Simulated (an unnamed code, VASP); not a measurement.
# Two plane-wave programs on HfW

```
Hf W
1.0
     2.95990    0.00000    0.00000
    -1.47995    2.56335    0.00000
     0.00000    0.00000    4.98091
Hf W
1 1
Direct
  0.66667 0.33333 0.00000
  0.00000 0.00000 0.50000
```

Alike in both runs: task relaxation of cell and atoms; functional PBE; k mesh 21 × 21 × 12; occupations gaussian, width 0.1 eV; no spin polarisation.

|  | VASP | unnamed code |
| --- | --- | --- |
| version | VASP 6.6.1 | unnamed code |
| potentials or method | VASP PAW PBE potentials, release 64 (Hf_pv, W_sv) | scalar-relativistic, plane waves, PAW |
| plane-wave cutoff (eV) | 600 | 420 |
| valence electrons in the cell | 24 | 40 |

VASP gave:

* gap on the k mesh at the Fermi level, each at its own relaxed structure (eV): none
* relaxed volume (Å³/atom): 18.78
* relaxed length of the cell vector where the two differ most in proportion (Å): 5.115

Question: Which values does the unnamed code return?

Answer: gap on the k mesh at the Fermi level, each at its own relaxed structure (eV): none; relaxed volume (Å³/atom): 18.82; relaxed length of the cell vector where the two differ most in proportion (Å): 5.126.

A gap of «none» marks a metal or a gap that the smearing closes. VASP's potentials hold 24 valence electrons a cell and the unnamed code's 40, so a difference there can come from the potentials and not from the codes.

Spin-orbit coupling is off throughout.
